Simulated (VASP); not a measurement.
CdS, 2 atoms in the cell. Symmetry: I-4m2, No. 119, tetragonal system. Conventional cell: a = 4.137 Å, b = 4.137 Å, c = 5.918 Å, α = 90.00°, β = 90.00°, γ = 90.00°. Cd (site symmetry -4m2) has 4 S at 2.54 Å within 3.4 Å. S (site symmetry -4m2) has 4 Cd at 2.54 Å within 3.4 Å.  This cell differs from its parent crystal: epitaxial xy strain -0.5%.

```yaml
Program: VASP 6.6.1
Task: single point
Functional: r2SCAN
Potentials_or_basis: VASP PAW PBE potentials, release 64 (Cd_sv_GW, S)
Cutoff: 700 eV
k_mesh: 8 × 8 × 8
Occupations: gaussian, width 0.01 eV
Spin: no spin polarisation
Dipole_correction: no
Further_INCAR_settings: ALGO = Normal; EDIFF = 1e-06; NBANDS = 20
```

Potentials or basis: VASP PAW PBE potentials, release 64 (Cd_sv_GW, S).

The run is started by

```bash
$ cat potpaw_PBE.64/Cd_sv_GW/POTCAR potpaw_PBE.64/S/POTCAR > POTCAR
$ cp INCAR.step1 INCAR
$ mpirun -np 1 vasp_std > vasp.out
$ cp INCAR.step2 INCAR
$ mpirun -np 1 vasp_std > vasp.out
```

Hardware: 1 thread of Intel(R) Xeon(R) 6975P-C (Granite Rapids) (shared host).

**Question.** Estimate the wall time of this run.

**Answer.** Run time: 2 min on 1 thread of Intel(R) Xeon(R) 6975P-C (Granite Rapids), on a shared host, peak memory 0.29 GiB. Counts: k points 59.
